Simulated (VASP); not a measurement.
## ScWSe2O2: single point with PBE

ScWSe2O2:

```
Sc W Se O
1.0
     4.58140    0.00000    0.00000
    -2.29070    3.96761    0.00000
     0.00000    0.00000    5.33930
Sc W Se O
1 1 2 2
Direct
  0.00000 0.00000 0.26564
  0.00000 0.00000 0.75654
  0.33333 0.66667 0.36263
  0.66667 0.33333 0.36263
  0.33333 0.66667 0.74035
  0.66667 0.33333 0.74035
```

The cell was generated, and may not be a known phase.

```json
{"Program": "VASP 6.6.1", "Task": "single point", "Functional": "PBE", "Potentials or basis": "VASP PAW PBE potentials, release 64 (Sc_sv, W_sv, Se, O)", "Cutoff": "600 eV", "k mesh": "3 × 3 × 2", "Occupations": "gaussian, width 0.15 eV", "Spin": "no spin polarisation"}
```

```
Pressure               : 0.1 GPa
Largest force          : 0.050 eV/Å
Band gap on the k mesh : zero (an odd number of electrons rules out a gap without spin polarisation)
```

Forces on the atoms (eV/Å):
```
Sc   0.000  0.000  0.004
W    0.000  0.000  0.031
Se   0.000  0.000 -0.050
Se   0.000  0.000 -0.050
O    0.000  0.000  0.032
O    0.000  0.000  0.032
```

Stress tensor (GPa, compression positive):
```
0.02 0.00 0.00
0.00 0.02 0.00
0.00 0.00 0.21
```

Levels at points of the mesh, in eV from the Fermi level:
```tsv
k point	band 22	band 23	band 24	band 25	band 26	band 27
(0.00, 0.00, 0.00)	-1.67	-1.67	0.09	0.18	0.18	1.14
(0.00, 0.00, 0.50)	-1.60	-1.60	0.25	0.71	0.71	1.53
```

Wall time 57 s on 1 thread of Intel Xeon 8481C (shared host), peak memory 0.27 GiB.

Caveat: the k points lie up to 0.59 Å⁻¹ apart, too coarse for converged energies and pressures of a metal; spin-orbit coupling is left out, which moves the levels of the heavy elements; an odd number of electrons without spin polarisation forces a metal; a magnetic or distorted state may lie lower.
